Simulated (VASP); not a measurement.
# Zn2S (P4/nmm) in VASP: a series of runs, part 2 of 3

VASP 6.6.1. The steps go on from the part before.

**3. Single point, PBE**

This run uses another cell than the first one, of 18.37 Å³/atom.

INCAR

```
SYSTEM = Zn2S
  PREC = Accurate
  ENCUT = 500
  EDIFF = 1E-6
  ISMEAR = 0
  SIGMA = 0.2
  LREAL = .False.
  LASPH = .True.
  NELM = 120
  ALGO = Normal
  ISIF = 2
  LWAVE = .False.
  LCHARG = .False.
  GGA = PE
  NBANDS = 39
  GGA_COMPAT = .False.
```

KPOINTS

```
Automatic mesh
0
Gamma
  4 4 3
  0 0 0
```

POSCAR

```
Zn2S
1.0
    3.5761607839      0.0000000000      0.0000000000
    0.0000000000      3.5761607839      0.0000000000
    0.0000000000      0.0000000000      8.6188703075
Zn S
4 2
Direct
    0.5000000000      0.5000000000      0.0000000000
    0.0000000000      0.5000000000      0.3795334754
    0.0000000000      0.0000000000      0.0000000000
    0.5000000000      0.0000000000      0.6204665246
    0.5000000000      0.0000000000      0.3336462101
    0.0000000000      0.5000000000      0.6663537899
```

Potentials or basis: VASP PAW PBE potentials, release 64 (Zn, S).

Command:

```bash
$ cat potpaw_PBE.64/Zn/POTCAR potpaw_PBE.64/S/POTCAR > POTCAR
$ mpirun -np 1 vasp_std > vasp.out
```

OUTCAR:

```text
SYSTEM = Zn2S
   PREC = Accurate
   ENCUT = 500
   EDIFF = 1E-6
   ISMEAR = 0
   LREAL = .False.
   LASPH = .True.
   NELM = 120
   ISIF = 2
   GGA = PE

 ion  position               nearest neighbor table
   1  0.500  0.500  0.000-   3 2.53   3 2.53   3 2.53   3 2.53
   2  0.000  0.500  0.380-   6 2.47   5 2.56   5 2.56   5 2.56   5 2.56
   3  0.000  0.000  0.000-   1 2.53   1 2.53   1 2.53   1 2.53
   4  0.500  0.000  0.620-   5 2.47   6 2.56   6 2.56   6 2.56   6 2.56
   5  0.500  0.000  0.334-   4 2.47   2 2.56   2 2.56   2 2.56   2 2.56
   6  0.000  0.500  0.666-   2 2.47   4 2.56   4 2.56   4 2.56   4 2.56

  LATTYP: Found a simple tetragonal cell.
 ALAT       =     3.5761607839
 C/A-ratio  =     2.4100902695

  Lattice vectors:

 A1 = (   3.5761607839,   0.0000000000,   0.0000000000)
 A2 = (   0.0000000000,   3.5761607839,   0.0000000000)
 A3 = (   0.0000000000,   0.0000000000,   8.6188703075)

Analysis of symmetry for initial positions (statically):
=====================================================================
 Subroutine PRICEL returns:
 Original cell was already a primitive cell.

 Routine SETGRP: Setting up the symmetry group for a
 simple tetragonal supercell.

 Subroutine GETGRP returns: Found 16 space group operations
 (whereof  8 operations were pure point group operations)
 out of a pool of 16 trial point group operations.

The static configuration has the point symmetry D_2d.
 The point group associated with its full space group is D_4h.

Analysis of symmetry for dynamics (positions and initial velocities):
=====================================================================
 Subroutine PRICEL returns:
 Original cell was already a primitive cell.

 Routine SETGRP: Setting up the symmetry group for a
 simple tetragonal supercell.

 Subroutine GETGRP returns: Found 16 space group operations
 (whereof  8 operations were pure point group operations)
 out of a pool of 16 trial point group operations.

The dynamic configuration has the point symmetry D_2d.
 The point group associated with its full space group is D_4h.

 Subroutine INISYM returns: Found 16 space group operations
 (whereof  8 operations are pure point group operations),
 and found     1 'primitive' translations

----------------------------------------------------------------------------------------

                                     Primitive cell

  volume of cell :     110.2261

  direct lattice vectors                    reciprocal lattice vectors
     3.576160784  0.000000000  0.000000000     0.279629485  0.000000000  0.000000000
     0.000000000  3.576160784  0.000000000     0.000000000  0.279629485  0.000000000
     0.000000000  0.000000000  8.618870307     0.000000000  0.000000000  0.116024486

  length of vectors
     3.576160784  3.576160784  8.618870307     0.279629485  0.279629485  0.116024486

  position of ions in fractional coordinates (direct lattice)
     0.500000000  0.500000000  0.000000000
     0.000000000  0.500000000  0.379533475
     0.000000000  0.000000000  0.000000000
     0.500000000  0.000000000  0.620466525
     0.500000000  0.000000000  0.333646210
     0.000000000  0.500000000  0.666353790

  ion indices of the primitive-cell ions
[... 39 lines left out ...]
  0.250000  0.250000  0.000000      4.000000
  0.500000  0.250000  0.000000      4.000000
  0.500000  0.500000  0.000000      1.000000
  0.000000  0.000000  0.333333      2.000000
  0.250000  0.000000  0.333333      8.000000
  0.500000  0.000000  0.333333      4.000000
  0.250000  0.250000  0.333333      8.000000
  0.500000  0.250000  0.333333      8.000000
  0.500000  0.500000  0.333333      2.000000
   k-points           NKPTS =     12   k-points in BZ     NKDIM =     12   number of bands    NBANDS=     39
   number of dos      NEDOS =    301   number of ions     NIONS =      6
   total plane-waves  NPLWV =  50176
   dimension x,y,z NGX =    28 NGY =   28 NGZ =   64
   dimension x,y,z NGXF=    56 NGYF=   56 NGZF=  128
   ions per type =               4   2
   NGX,Y,Z   is equivalent  to a cutoff of  13.02, 13.02, 12.34 a.u.
   NGXF,Y,Z  is equivalent  to a cutoff of  26.03, 26.03, 24.69 a.u.
 SYSTEM =  Zn2S
   PREC   = accura    normal or accurate (medium, high low for compatibility)
   ISTART =      0    job   : 0-new  1-cont  2-samecut
   ICHARG =      2    charge: 1-file 2-atom 10-const
   ISPIN  =      1    spin polarized calculation?
   LNONCOLLINEAR =      F non collinear calculations
   LSORBIT =      F    spin-orbit coupling
   LASPH  =      T    aspherical Exc in radial PAW
   ENCUT  =  500.0 eV  36.75 Ry    6.06 a.u.   6.52  6.52 15.71*2*pi/ulx,y,z
   NELM   =    120;   NELMIN=  2; NELMDL= -5     # of ELM steps
   EDIFF  = 0.1E-05   stopping-criterion for ELM
   LREAL  =      F    real-space projection
   EDIFFG = 0.1E-04   stopping-criterion for IOM
   NSW    =      0    number of steps for IOM
   IBRION =     -1    ionic relax: 0-MD 1-quasi-New 2-CG
   NFREE  =      0    steps in history (QN), initial steepest desc. (CG)
   ISIF   =      2    stress and relaxation
   ISYM   =      2    0-nonsym 1-usesym 2-fastsym
   POTIM  = 0.5000    time-step for ionic-motion
   TEBEG  =    0.0;   TEEND  =   0.0 temperature during run
   PSTRESS=    0.0 pullay stress
   NELECT =      60.0000    total number of electrons
   NUPDOWN=      -1.0000    fix difference up-down
   EMIN   =  10.00;   EMAX   =-10.00  energy-range for DOS
   EFERMI =   0.00;   METHOD = LEGACY
   ISMEAR =     0;   SIGMA  =   0.20  broadening in eV -4-tet -1-fermi 0-gaus
   EFERMI_NEDOS =   21; number of points for ismear=-14 and -15
   IALGO  =     38    algorithm
   IMIX   =      4    mixing-type and parameters
     AMIX     =   0.40;   BMIX     =  1.00
     AMIX_MAG =   1.60;   BMIX_MAG =  1.00
  volume/ion in A,a.u.               =      18.37       123.97
  Fermi-wavevector in a.u.,A,eV,Ry     =   1.336689  2.525976 24.310047  1.786738
  Thomas-Fermi vector in A             =   2.465296
   LORBIT       =      0    0 simple, 1 ext, 2 COOP (PROOUT), +10 PAW based schemes
   GGA     = PE    functional components
   LHFCALC =     F    Hartree Fock is set to
   AEXX    =    0.0000 exact exchange contribution
   IVDW    =     0    specifies the selected vdW correction
   LEPSILON=     F    determine dielectric tensor
   LRPA    =     F    only Hartree local field effects (RPA)
 non-spin polarized calculation
 Gauss-broadening in eV      SIGMA  =   0.20
  energy-cutoff  :      500.00
  volume of cell :      110.23
 maximum number of plane-waves:      2836
 NGX is ok and might be reduce to    28

 number of electron      59.9999970 magnetization

 Free energy of the ion-electron system (eV)
  ---------------------------------------------------
  ext. energy  EPLUGINS =         0.00000000
  ---------------------------------------------------
  free energy    TOTEN  =       -13.45132971 eV

  energy without entropy =      -13.43474220  energy(sigma->0) =      -13.44303596

 E-fermi :   3.5181     XC(G=0): -10.3234

 val. band max:        3.4495047849   @ k =   0.0000   0.0000   0.3333
 cond. band min:       3.7184923924   @ k =   0.2500   0.2500   0.0000
 fundamental gap:      0.2689876075
 Fermi energy:         3.5181316002

 k-point     1 :       0.0000    0.0000    0.0000
  band No.  band energies     occupation
      1     -10.9780      2.00000
      2     -10.1473      2.00000
      3      -5.0590      2.00000
      4      -4.7174      2.00000
      5      -4.6320      2.00000
      6      -4.0931      2.00000
[... 493 lines left out ...]
     38       9.7159      0.00000
     39      10.0367      0.00000

------------------------ aborting loop because EDIFF is reached ----------------------------------------

  FORCE on cell =-STRESS in cart. coord.  units (eV):
  Direction    XX          YY          ZZ          XY          YZ          ZX
  --------------------------------------------------------------------------------------
  -------------------------------------------------------------------------------------
  Total        0.2263196      0.2263196      0.3556616      0.0000000      0.0000000     -0.0000000
  in kB        3.2896392      3.2896392      5.1696739      0.0000000      0.0000000     -0.0000000
  external PRESSURE =       3.9163174 kB  Pullay stress =       0.0000000 kB

 VOLUME and BASIS-vectors are now :
 -----------------------------------------------------------------------------
  energy-cutoff  :      500.00
  volume of cell :      110.23
      direct lattice vectors                 reciprocal lattice vectors
     3.576160784  0.000000000  0.000000000     0.279629485  0.000000000  0.000000000
     0.000000000  3.576160784  0.000000000     0.000000000  0.279629485  0.000000000
     0.000000000  0.000000000  8.618870307     0.000000000  0.000000000  0.116024486

 POSITION                                       TOTAL-FORCE (eV/Angst)
 -----------------------------------------------------------------------------------
      1.78808      1.78808      0.00000         0.000000     -0.000000      0.000000
      0.00000      1.78808      3.27115         0.000000     -0.000000      0.004476
      0.00000      0.00000      0.00000         0.000000      0.000000      0.000000
      1.78808      0.00000      5.34772        -0.000000      0.000000     -0.004476
      1.78808      0.00000      2.87565        -0.000000      0.000000      0.047745
      0.00000      1.78808      5.74322         0.000000      0.000000     -0.047745
 -----------------------------------------------------------------------------------
    total drift:                                0.000000      0.000000      0.000000

  FREE ENERGIE OF THE ION-ELECTRON SYSTEM (eV)
  ---------------------------------------------------
  free  energy   TOTEN  =       -13.4513297094 eV

  energy  without entropy=      -13.4347422020  energy(sigma->0) =      -13.44303596
```

Run time: 45 s. Hardware: 1 thread of Intel Xeon 8259CL, shared host; peak memory 0.22 GiB.

What came out:

```
Free energy            : -13.4513 eV
Pressure               : 0.4 GPa
Largest force          : 0.048 eV/Å
Band gap on the k mesh : zero (bands 30 and 31 overlap by 1.11 eV)
```

Forces in eV/Å, atoms in the order of the input:
```
Zn   0.000  0.000  0.000
Zn   0.000  0.000  0.004
Zn   0.000  0.000  0.000
Zn   0.000  0.000 -0.004
S    0.000  0.000  0.048
S    0.000  0.000 -0.048
```

Stress tensor (GPa, compression positive):
```
0.33 0.00 0.00
0.00 0.33 0.00
0.00 0.00 0.52
```

Caveat: the k points lie up to 0.44 Å⁻¹ apart, too coarse for converged energies and pressures of a metal.

**4. Single point, PBE**

This run uses another cell than the first one, of 18.43 Å³/atom.

INCAR

```
SYSTEM = Zn2S
ALGO     = Normal         ! electronic algorithm
EDIFF    = 1E-6           ! SCF threshold, eV
ENCUT    = 500            ! plane-wave cutoff, eV
GGA      = PE             ! functional
GGA_COMPAT= .False.      
ISIF     = 2              ! what is computed and relaxed
ISMEAR   = 0              ! smearing method
LASPH    = .True.         ! aspherical terms in the spheres
LCHARG   = .False.        ! write CHGCAR
LREAL    = .False.        ! projectors in reciprocal space
LWAVE    = .False.        ! write WAVECAR
NBANDS   = 39             ! bands
NELM     = 120            ! most SCF steps
PREC     = Accurate       ! precision mode
SIGMA    = 0.2            ! smearing width, eV
```

KPOINTS

```
k-points
0
Gamma
  4 4 3
  0 0 0
```

POSCAR

```
Zn2S
1.0
    3.5814715841      0.0000000000      0.0000000000
    0.0000000000      3.5814715841      0.0000000000
    0.0000000000      0.0000000000      8.6218052553
Zn S
4 2
Direct
    0.0000000000      0.0000000000      0.0000000000
    0.5000000000      0.5000000000      0.0000000000
    0.5000000000      0.0000000000      0.3795030736
    0.0000000000      0.5000000000      0.6204969264
    0.5000000000      0.0000000000      0.6650526540
    0.0000000000      0.5000000000      0.3349473460
```

Command:

```bash
$ cat potpaw_PBE.64/Zn/POTCAR potpaw_PBE.64/S/POTCAR > POTCAR
$ mpirun -np 1 vasp_std > vasp.out
```

It took 39 s on 1 thread of Intel Xeon 8259CL, shared host; peak memory 0.22 GiB.

Results (log left out):

- Free energy: -13.4524 eV
- Pressure: 0.3 GPa
- Largest force: 0.007 eV/Å
- Band gap on the k mesh: zero (bands 30 and 31 overlap by 1.12 eV)

Forces on the atoms (eV/Å):
```
Zn   0.000  0.000  0.000
Zn   0.000  0.000  0.000
Zn   0.000  0.000 -0.007
Zn   0.000  0.000  0.007
S    0.000  0.000  0.007
S    0.000  0.000 -0.007
```

Stress tensor (GPa, compression positive):
```
0.13 0.00 0.00
0.00 0.13 0.00
0.00 0.00 0.62
```

Levels at points of the mesh, in eV from the Fermi level:
```
           k point  band 27  band 28  band 29  band 30  band 31  band 32  band 33  band 34
(0.00, 0.00, 0.00)    -3.16    -2.16    -2.16    -0.16     0.51     1.23     3.16     3.16
(0.50, 0.00, 0.00)    -2.14    -2.14    -1.33    -1.33     1.62     1.62     3.88     3.88
(0.50, 0.50, 0.00)    -3.83    -3.83    -2.11    -2.11    -0.89    -0.89     0.43     0.43
```

Caveat: the k points lie up to 0.44 Å⁻¹ apart, too coarse for converged energies and pressures of a metal.

(Part 2 of 3 ends here.)

The gap in the log of VASP goes by the Fermi energy; the results here count the filled bands.